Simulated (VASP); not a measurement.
# Hf4N2O (P-3m1) in VASP: single point with PBE

Aim: the single point of Hf4N2O with PBE.

Everything below comes from runs of VASP 6.6.1. Logs are shortened: lines on timing, memory, paths and dates and some standing lists are left out, and cuts for length are marked.

**1. The cell of the first run**

Symmetry: P-3m1, No. 164, trigonal system. The conventional cell has a = 3.183 Å, b = 3.183 Å, c = 10.782 Å, α = 90.00°, β = 90.00°, γ = 120.00°. Hf (site symmetry 3m) has 3 N at 2.25 Å and 3 O at 2.36 Å within 3.0 Å. Hf (site symmetry 3m) has 3 N at 2.27 Å within 3.0 Å. N (site symmetry 3m) has 6 Hf at 2.25 to 2.27 Å and 1 O at 2.77 Å within 3.0 Å. O (site symmetry -3m) has 6 Hf at 2.36 Å and 2 N at 2.77 Å and 6 O at 3.18 Å within 3.2 Å.

**2. Single point, PBE (with an interstitial atom)**

INCAR reads:

```
PREC = Accurate
ENCUT = 600
EDIFF = 1E-6
ISMEAR = 0
SIGMA = 0.1
LREAL = F
LASPH = T
NELM = 120
ALGO = Normal
ISIF = 2
LWAVE = F
LCHARG = F
GGA = PE
NBANDS = 37
GGA_COMPAT = F
```

KPOINTS reads:

```
regular mesh
0
Gamma
  6 6 2
```

POSCAR reads:

```
Hf4N2O
1.0
    3.1829152565      0.0000000000      0.0000000000
   -1.5914576283      2.7564854703      0.0000000000
    0.0000000000      0.0000000000     10.7821540192
Hf N O
4 2 1
Direct
    0.6666666667      0.3333333333      0.8631127665
    0.6666666667      0.3333333333      0.3805035487
    0.3333333333      0.6666666667      0.1368872335
    0.3333333333      0.6666666667      0.6194964513
    0.0000000000      0.0000000000      0.7430182437
    0.0000000000      0.0000000000      0.2569817563
    0.0000000000      0.0000000000      0.0000000000
```

Potentials or basis: VASP PAW PBE potentials, release 64 (Hf_pv, N, O).

Run with:

```console
> cat potpaw_PBE.64/Hf_pv/POTCAR potpaw_PBE.64/N/POTCAR potpaw_PBE.64/O/POTCAR > POTCAR
> mpirun -np 1 vasp_std > vasp.out
```

OUTCAR:

```text
PREC = Accurate
   ENCUT = 600
   EDIFF = 1E-6
   ISMEAR = 0
   LREAL = F
   LASPH = T
   NELM = 120
   ISIF = 2
   GGA = PE

 ion  position               nearest neighbor table
   1  0.667  0.333  0.863-   5 2.25   5 2.25   5 2.25   7 2.36   7 2.36   7 2.36   4 3.21   4 3.21
                             4 3.21   3 3.48   3 3.48   3 3.48
   2  0.667  0.333  0.381-   6 2.27   6 2.27   6 2.27   4 3.16   4 3.16   4 3.16   3 3.21   3 3.21
                             3 3.21
   3  0.333  0.667  0.137-   6 2.25   6 2.25   6 2.25   7 2.36   7 2.36   7 2.36   2 3.21   2 3.21
                             2 3.21   1 3.48   1 3.48   1 3.48
   4  0.333  0.667  0.619-   5 2.27   5 2.27   5 2.27   2 3.16   2 3.16   2 3.16   1 3.21   1 3.21
                             1 3.21
   5  0.000  0.000  0.743-   1 2.25   1 2.25   1 2.25   4 2.27   4 2.27   4 2.27
   6  0.000  0.000  0.257-   3 2.25   3 2.25   3 2.25   2 2.27   2 2.27   2 2.27
   7  0.000  0.000  0.000-   1 2.36   3 2.36   1 2.36   3 2.36   1 2.36   3 2.36

  LATTYP: Found a hexagonal cell.
 ALAT       =     3.1829152565
 C/A-ratio  =     3.3875089816

  Lattice vectors:

 A1 = (   3.1829152565,   0.0000000000,   0.0000000000)
 A2 = (  -1.5914576283,   2.7564854703,   0.0000000000)
 A3 = (   0.0000000000,   0.0000000000,  10.7821540192)

Analysis of symmetry for initial positions (statically):
=====================================================================
 Subroutine PRICEL returns:
 Original cell was already a primitive cell.

 Routine SETGRP: Setting up the symmetry group for a
 hexagonal supercell.

 Subroutine GETGRP returns: Found 12 space group operations
 (whereof 12 operations were pure point group operations)
 out of a pool of 24 trial point group operations.

The static configuration has the point symmetry D_3d.

Analysis of symmetry for dynamics (positions and initial velocities):
=====================================================================
 Subroutine PRICEL returns:
 Original cell was already a primitive cell.

 Routine SETGRP: Setting up the symmetry group for a
 hexagonal supercell.

 Subroutine GETGRP returns: Found 12 space group operations
 (whereof 12 operations were pure point group operations)
 out of a pool of 24 trial point group operations.

The dynamic configuration has the point symmetry D_3d.

 Subroutine INISYM returns: Found 12 space group operations
 (whereof 12 operations are pure point group operations),
 and found     1 'primitive' translations

----------------------------------------------------------------------------------------

                                     Primitive cell

  volume of cell :      94.5989

  direct lattice vectors                    reciprocal lattice vectors
     3.182915256  0.000000000  0.000000000     0.314177388  0.181390399  0.000000000
    -1.591457628  2.756485470  0.000000000     0.000000000  0.362780799  0.000000000
     0.000000000  0.000000000 10.782154019     0.000000000  0.000000000  0.092745846

  length of vectors
     3.182915256  3.182915257 10.782154019     0.362780799  0.362780799  0.092745846

  position of ions in fractional coordinates (direct lattice)
     0.666666667  0.333333333  0.863112767
     0.666666667  0.333333333  0.380503549
     0.333333333  0.666666667  0.136887233
     0.333333333  0.666666667  0.619496451
     0.000000000  0.000000000  0.743018244
     0.000000000  0.000000000  0.256981756
     0.000000000  0.000000000  0.000000000

  ion indices of the primitive-cell ions
   primitive index   ion index
                 1           1
                 2           2
                 3           3
                 4           4
                 5           5
                 6           6
                 7           7

----------------------------------------------------------------------------------------

 KPOINTS: regular mesh

Automatic generation of k-mesh.
 Grid dimensions read from file:
 generate k-points for:    6    6    2

 Generating k-lattice:

  Cartesian coordinates                     Fractional coordinates (reciprocal lattice)
     0.052362898  0.030231733  0.000000000     0.166666667  0.000000000  0.000000000
     0.000000000  0.060463466  0.000000000     0.000000000  0.166666667  0.000000000
     0.000000000  0.000000000  0.046372923     0.000000000  0.000000000  0.500000000

  Length of vectors
     0.060463466  0.060463466  0.046372923

  Shift w.r.t. Gamma in fractional coordinates (k-lattice)
     0.000000000  0.000000000  0.000000000

 Subroutine IBZKPT returns following result:
 ===========================================

 Found     14 irreducible k-points:

 Following reciprocal coordinates:
            Coordinates               Weight
  0.000000  0.000000  0.000000      1.000000
  0.166667  0.000000  0.000000      6.000000
  0.333333 -0.000000  0.000000      6.000000
  0.500000  0.000000  0.000000      3.000000
  0.166667  0.166667  0.000000      6.000000
  0.333333  0.166667  0.000000     12.000000
  0.333333  0.333333  0.000000      2.000000
  0.000000  0.000000  0.500000      1.000000
  0.166667  0.000000  0.500000      6.000000
  0.333333 -0.000000  0.500000      6.000000
  0.500000  0.000000  0.500000      3.000000
  0.166667  0.166667  0.500000      6.000000
  0.333333  0.166667  0.500000     12.000000
  0.333333  0.333333  0.500000      2.000000
   k-points           NKPTS =     14   k-points in BZ     NKDIM =     14   number of bands    NBANDS=     37
   number of dos      NEDOS =    301   number of ions     NIONS =      7
   total plane-waves  NPLWV =  70560
   dimension x,y,z NGX =    28 NGY =   28 NGZ =   90
   dimension x,y,z NGXF=    56 NGYF=   56 NGZF=  180
   ions per type =               4   2   1
   NGX,Y,Z   is equivalent  to a cutoff of  14.62, 14.62, 13.88 a.u.
   NGXF,Y,Z  is equivalent  to a cutoff of  29.25, 29.25, 27.75 a.u.
 SYSTEM =  unknown system
   PREC   = accura    normal or accurate (medium, high low for compatibility)
   ISTART =      0    job   : 0-new  1-cont  2-samecut
   ICHARG =      2    charge: 1-file 2-atom 10-const
   ISPIN  =      1    spin polarized calculation?
   LNONCOLLINEAR =      F non collinear calculations
   LSORBIT =      F    spin-orbit coupling
   LASPH  =      T    aspherical Exc in radial PAW
   ENCUT  =  600.0 eV  44.10 Ry    6.64 a.u.   6.36  6.36 21.53*2*pi/ulx,y,z
   NELM   =    120;   NELMIN=  2; NELMDL= -5     # of ELM steps
   EDIFF  = 0.1E-05   stopping-criterion for ELM
   LREAL  =      F    real-space projection
   EDIFFG = 0.1E-04   stopping-criterion for IOM
   NSW    =      0    number of steps for IOM
   IBRION =     -1    ionic relax: 0-MD 1-quasi-New 2-CG
   NFREE  =      0    steps in history (QN), initial steepest desc. (CG)
   ISIF   =      2    stress and relaxation
   ISYM   =      2    0-nonsym 1-usesym 2-fastsym
   POTIM  = 0.5000    time-step for ionic-motion
   TEBEG  =    0.0;   TEEND  =   0.0 temperature during run
   PSTRESS=    0.0 pullay stress
   NELECT =      56.0000    total number of electrons
   NUPDOWN=      -1.0000    fix difference up-down
   EMIN   =  10.00;   EMAX   =-10.00  energy-range for DOS
   EFERMI =   0.00;   METHOD = LEGACY
   ISMEAR =     0;   SIGMA  =   0.10  broadening in eV -4-tet -1-fermi 0-gaus
   EFERMI_NEDOS =   21; number of points for ismear=-14 and -15
   IALGO  =     38    algorithm
   IMIX   =      4    mixing-type and parameters
     AMIX     =   0.40;   BMIX     =  1.00
     AMIX_MAG =   1.60;   BMIX_MAG =  1.00
  volume/ion in A,a.u.               =      13.51        91.20
  Fermi-wavevector in a.u.,A,eV,Ry     =   1.374597  2.597612 25.708440  1.889517
  Thomas-Fermi vector in A             =   2.500009
   LORBIT       =      0    0 simple, 1 ext, 2 COOP (PROOUT), +10 PAW based schemes
   GGA     = PE    functional components
   LHFCALC =     F    Hartree Fock is set to
   AEXX    =    0.0000 exact exchange contribution
   IVDW    =     0    specifies the selected vdW correction
   LEPSILON=     F    determine dielectric tensor
   LRPA    =     F    only Hartree local field effects (RPA)
 non-spin polarized calculation
 Gauss-broadening in eV      SIGMA  =   0.10
  energy-cutoff  :      600.00
  volume of cell :       94.60
 maximum number of plane-waves:      3183
 NGX is ok and might be reduce to    28

 number of electron      56.0000003 magnetization

 Free energy of the ion-electron system (eV)
  ---------------------------------------------------
  ext. energy  EPLUGINS =         0.00000000
  ---------------------------------------------------
  free energy    TOTEN  =       -73.20200371 eV

  energy without entropy =      -73.18124772  energy(sigma->0) =      -73.19162571

 E-fermi :   6.7911     XC(G=0): -12.2056

 val. band max:        6.7841568783   @ k =   0.3333  -0.0000   0.5000
 cond. band min:       6.9633211148   @ k =   0.1667   0.1667   0.5000
 fundamental gap:      0.1791642365
 Fermi energy:         6.7910619642

 k-point     1 :       0.0000    0.0000    0.0000
  band No.  band energies     occupation
      1     -25.0153      2.00000
      2     -24.7435      2.00000
      3     -24.2548      2.00000
      4     -24.2548      2.00000
      5     -24.2419      2.00000
      6     -24.2419      2.00000
[... 29 lines left out ...]
     36       9.2380      0.00000
     37       9.2844      0.00000

 k-point     2 :       0.1667    0.0000    0.0000
  band No.  band energies     occupation
      1     -24.9501      2.00000
      2     -24.7248      2.00000
      3     -24.4476      2.00000
      4     -24.4214      2.00000
      5     -24.2993      2.00000
      6     -24.2758      2.00000
[... 29 lines left out ...]
     36       9.7687      0.00000
     37      10.0493      0.00000
[... 438 lines left out ...]
     36      11.3356      0.00000
     37      11.5890      0.00000

 k-point    14 :       0.3333    0.3333    0.5000
  band No.  band energies     occupation
      1     -24.8394      2.00000
      2     -24.7392      2.00000
      3     -24.7337      2.00000
      4     -24.7337      2.00000
      5     -24.6256      2.00000
      6     -24.6256      2.00000
[... 29 lines left out ...]
     36      11.2912      0.00000
     37      11.2916      0.00000

------------------------ aborting loop because EDIFF is reached ----------------------------------------

  FORCE on cell =-STRESS in cart. coord.  units (eV):
  Direction    XX          YY          ZZ          XY          YZ          ZX
  --------------------------------------------------------------------------------------
  -------------------------------------------------------------------------------------
  Total       -1.1861320     -1.1861320     -1.2534875      0.0000000     -0.0000000     -0.0000000
  in kB      -20.0889520    -20.0889520    -21.2297201      0.0000000     -0.0000000     -0.0000000
  external PRESSURE =     -20.4692081 kB  Pullay stress =       0.0000000 kB

 VOLUME and BASIS-vectors are now :
 -----------------------------------------------------------------------------
  energy-cutoff  :      600.00
  volume of cell :       94.60
      direct lattice vectors                 reciprocal lattice vectors
     3.182915256  0.000000000  0.000000000     0.314177388  0.181390399  0.000000000
    -1.591457628  2.756485470  0.000000000     0.000000000  0.362780799  0.000000000
     0.000000000  0.000000000 10.782154019     0.000000000  0.000000000  0.092745846

 POSITION                                       TOTAL-FORCE (eV/Angst)
 -----------------------------------------------------------------------------------
      1.59146      0.91883      9.30621         0.000000     -0.000000      0.021733
      1.59146      0.91883      4.10265         0.000000     -0.000000     -0.139517
     -0.00000      1.83766      1.47594        -0.000000      0.000000     -0.021733
     -0.00000      1.83766      6.67951        -0.000000      0.000000      0.139517
      0.00000      0.00000      8.01134        -0.000000     -0.000000     -0.014911
      0.00000      0.00000      2.77082         0.000000      0.000000      0.014911
      0.00000      0.00000      0.00000         0.000000      0.000000      0.000000
 -----------------------------------------------------------------------------------
    total drift:                                0.000000     -0.000000     -0.000000

  FREE ENERGIE OF THE ION-ELECTRON SYSTEM (eV)
  ---------------------------------------------------
  free  energy   TOTEN  =       -73.2020037062 eV

  energy  without entropy=      -73.1812477163  energy(sigma->0) =      -73.19162571
```

Run time: 3.2 min. Hardware: 1 thread of Intel Xeon 8481C, shared host; peak memory 0.27 GiB.

Results:

| Property | Result |
| --- | --- |
| Free energy | -73.2020 eV |
| Pressure | -2.0 GPa |
| Largest force | 0.140 eV/Å |
| Band gap on the k mesh | zero (bands 28 and 29 overlap by 0.76 eV) |

Forces in eV/Å, atoms in the order of the input:
```
Hf   0.000  0.000  0.022
Hf   0.000  0.000 -0.140
Hf   0.000  0.000 -0.022
Hf   0.000  0.000  0.140
N    0.000  0.000 -0.015
N    0.000  0.000  0.015
O    0.000  0.000  0.000
```

Levels at points of the mesh, in eV from the Fermi level:
| k point | band 25 | band 26 | band 27 | band 28 | band 29 | band 30 | band 31 | band 32 |
| --- | --- | --- | --- | --- | --- | --- | --- | --- |
| (0.00, 0.00, 0.00) | -2.99 | -0.45 | -0.15 | 0.51 | 1.06 | 1.06 | 1.38 | 1.38 |
| (0.50, 0.00, 0.00) | -2.66 | -1.41 | -0.84 | -0.22 | 0.30 | 2.20 | 2.68 | 3.11 |
| (0.00, 0.00, 0.50) | -2.35 | -1.19 | -0.14 | 0.59 | 0.84 | 0.84 | 1.75 | 1.80 |
| (0.50, 0.00, 0.50) | -2.28 | -1.93 | -0.75 | -0.26 | 0.78 | 1.49 | 3.13 | 3.20 |

Caveat: the k points lie up to 0.38 Å⁻¹ apart, too coarse for converged energies and pressures of a metal; the cell differs from its parent crystal (with an interstitial atom); spin-orbit coupling is left out, which moves the levels of the heavy elements.

The gap in the log of VASP goes by the Fermi energy; the results here count the filled bands.